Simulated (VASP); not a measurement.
**Y: single point with PBE**

Y:

```xyz
1
Lattice="3.4491 0.0000 0.0000 -1.7246 2.9870 0.0000 0.0000 0.0000 3.2352" Properties=species:S:1:pos:R:3 pbc="T T T"
Y     0.0000    0.0000    0.0000
```

The cell was generated, and may not be a known phase.

```json
{
 "Program": "VASP 6.6.1",
 "Task": "single point",
 "Functional": "PBE",
 "Potentials or basis": "VASP PAW PBE potentials, release 64 (Y_sv)",
 "Cutoff": "520 eV",
 "k mesh": "6 × 6 × 6",
 "Occupations": "gaussian, width 0.1 eV",
 "Spin": "no spin polarisation"
}
```

```
Pressure               : -0.1 GPa
Band gap on the k mesh : zero (an odd number of electrons rules out a gap without spin polarisation)
```

Stress tensor (GPa, compression positive):
```
-0.23  0.00  0.00
 0.00 -0.23  0.00
 0.00  0.00  0.21
```

Levels at points of the mesh, in eV from the Fermi level:
```csv
k point,band 2,band 3,band 4,band 5,band 6,band 7,band 8,band 9,band 10,band 11
"(0.00, 0.00, 0.00)",-22.46,-22.43,-22.43,-4.48,-0.45,1.87,1.87,5.52,5.52,9.28
"(0.50, 0.00, 0.00)",-23.04,-22.57,-22.39,-1.78,0.04,0.67,3.12,5.01,5.72,7.73
"(0.00, 0.00, 0.50)",-23.21,-22.36,-22.36,-1.77,0.09,2.50,2.50,3.15,3.15,8.04
"(0.50, 0.00, 0.50)",-23.10,-22.94,-22.49,-1.54,-0.26,2.17,4.26,4.39,5.97,6.69
```

Run time: 7.8 s on 1 thread of Intel(R) Xeon(R) 6975P-C (Granite Rapids) (shared host), peak memory 0.16 GiB.
